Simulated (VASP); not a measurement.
Here is a VASP 6.6.1 calculation.

The input INCAR:

```
SYSTEM = Sn3GeTe4
PREC     = Accurate       ! precision mode
ENCUT    = 520            ! plane-wave cutoff, eV
EDIFF    = 1E-6           ! SCF threshold, eV
ISMEAR   = 0              ! smearing method
SIGMA    = 0.01           ! smearing width, eV
LREAL    = .False.        ! projectors in reciprocal space
LASPH    = .True.         ! aspherical terms in the spheres
NELM     = 80             ! most SCF steps
ALGO     = Normal         ! electronic algorithm
ISIF     = 2              ! what is computed and relaxed
LWAVE    = .False.        ! write WAVECAR
LCHARG   = .False.        ! write CHGCAR
GGA      = PE             ! functional
NBANDS   = 50             ! bands
```

KPOINTS

```
regular mesh
0
Gamma
  6 6 6
  0 0 0
```

The input POSCAR:

```
Sn3GeTe4
1.0
    6.3202446569      0.0000000000      0.0000000000
    0.0000000000      6.3202446569      0.0000000000
    0.0000000000      0.0000000000      6.3202446569
Sn Ge Te
3 1 4
Direct
    0.5000000000      0.0000000000      0.5000000000
    0.0000000000      0.5000000000      0.5000000000
    0.5000000000      0.5000000000      0.0000000000
    0.0000000000      0.0000000000      0.0000000000
    0.5000000000      0.5000000000      0.5000000000
    0.0000000000      0.5000000000      0.0000000000
    0.5000000000      0.0000000000      0.0000000000
    0.0000000000      0.0000000000      0.5000000000
```

Potentials or basis: VASP PAW PBE potentials, release 64 (Sn_d, Ge_d, Te).

Command:

```sh
$ cat potpaw_PBE.64/Sn_d/POTCAR potpaw_PBE.64/Ge_d/POTCAR potpaw_PBE.64/Te/POTCAR > POTCAR
$ mpirun -np 1 vasp_std > vasp.out
```

Task: Predict the band gap on the k mesh.

Result: 0.19 eV, direct.

Task: What does it give for the pressure?

Result: 0.0 GPa.

Caveat: spin-orbit coupling is left out, which moves the levels of the heavy elements. A k mesh can miss the band edges.

Timing: the PBE single point behind this (8 atoms in its input) took 3.2 min on one MPI rank of Intel Xeon Platinum 8488C (Sapphire Rapids). The host was shared with other jobs, which can slow a run.
